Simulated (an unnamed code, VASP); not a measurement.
One calculation of MnSb, two programs

INCAR

```
  ALGO = Normal
  EDIFF = 1E-6
  EDIFFG = -0.01
  ENCUT = 600
  GGA = PS
  IBRION = 2
  ISIF = 3
  ISMEAR = -1
  ISPIN = 2
  IVDW = 13
  LASPH = T
  LCHARG = F
  LMAXMIX = 4
  LORBIT = 11
  LREAL = F
  LWAVE = F
  MAGMOM = 0 0 4 4
  NELM = 150
  NSW = 60
  PREC = Accurate
  SIGMA = 0.05
```

File KPOINTS:

```
k-points
0
Gamma
  7 7 5
```

File POSCAR:

```
MnSb
1.0
    4.1500000000      0.0000000000      0.0000000000
   -2.0750000000      3.5940054257      0.0000000000
    0.0000000000      0.0000000000      5.7800000000
Sb Mn
2 2
Direct
    0.6666666667      0.3333333333      0.7500000000
    0.3333333333      0.6666666667      0.2500000000
    0.0000000000      0.0000000000      0.5000000000
    0.0000000000      0.0000000000      0.0000000000
```

Contents of input.yaml:

```yaml
crystal:
  lattice:
    - [4.15, 0.0, 0.0]
    - [-2.075, 3.5940054257, 0.0]
    - [0.0, 0.0, 5.78]
  atoms:
    - { symbol: Sb, position: [0.6666666667, 0.3333333333, 0.75] }
    - { symbol: Sb, position: [0.3333333333, 0.6666666667, 0.25] }
    - { symbol: Mn, position: [0.0, 0.0, 0.5], spin: 4.0 }
    - { symbol: Mn, position: [0.0, 0.0, 0.0], spin: 4.0 }
hamiltonian:
  xc: pbesol
  pseudopotentials: { kind: paw }
  dispersion: d4
magnetization:
  spin_polarized: true
kpoints:
  mp_grid: { grid: [7, 7, 5] }
scf:
  occupations: { method: fermi_dirac, width: 0.05 }
output:
  forces: true
  stress: true
  write_density: true
  write_potential: true
  elf: true
  volumetric_format: npy
relax:
  f_tol: 0.01
  max_steps: 40
  cell: { stress_tol: 0.05 }
```

Alike in both runs: task relaxation of cell and atoms; functional PBEsol; dispersion D4; k mesh 7 × 7 × 5; occupations fermi-dirac, width 0.05 eV; collinear spin.

```csv
,VASP,unnamed code
version,VASP 6.6.1,unnamed code
potentials or method,"VASP PAW PBE potentials, release 64 (Sb, Mn_pv)",unnamed-code PAW
plane-wave cutoff (eV),600,420
valence electrons in the cell,36,60
```

```csv
,VASP,unnamed code,unnamed code less VASP
"gap on the k mesh at the Fermi level, each at its own relaxed structure (eV)",none,none,-
net moment per atom (μB),1.33,1.34,+0.007
size of the moment on the site where the two differ most (μB),0.10,0.08,-0.022
relaxed volume (Å³/atom),18.17,18.18,+0.009
relaxed length of the cell vector where the two differ most in proportion (Å),3.951,3.953,+0.0018
```

VASP's potentials were made for PBE, not for PBEsol. Site moments also hang on the region over which each program counts them. A gap of «none» marks a metal or a gap that the smearing closes. VASP's potentials hold 36 valence electrons a cell and the unnamed code's 60, so a difference there can come from the potentials and not from the codes.

Spin-orbit coupling is off throughout. Noted on VASP's run: the volume moved by over 15 %. Noted on the unnamed code's run: the volume moved by over 15 %; the plane-wave basis is chosen anew once the cell has moved, so the energies of steps on either side of that aren't comparable.

Cost of the runs:

|  | VASP | unnamed code |
| --- | --- | --- |
| wall time | not given | 23 s |
| run on | 1 core | 2 threads |
| processor | AMD EPYC 7R13 | Intel Xeon 6975P-C (Granite Rapids) |
| launch command | `mpirun -np 1 vasp_std > vasp.out` | `dft run input.yaml --threads 2 --pin off --max-ram 5632MiB --backend cpu --events-out ev --progress --plain --runs-dir out` |

Each time is that of a single run on a host shared with other jobs, which can slow it. The unnamed code's time covers its whole relaxation, of 6 steps. The unnamed code was a development build.
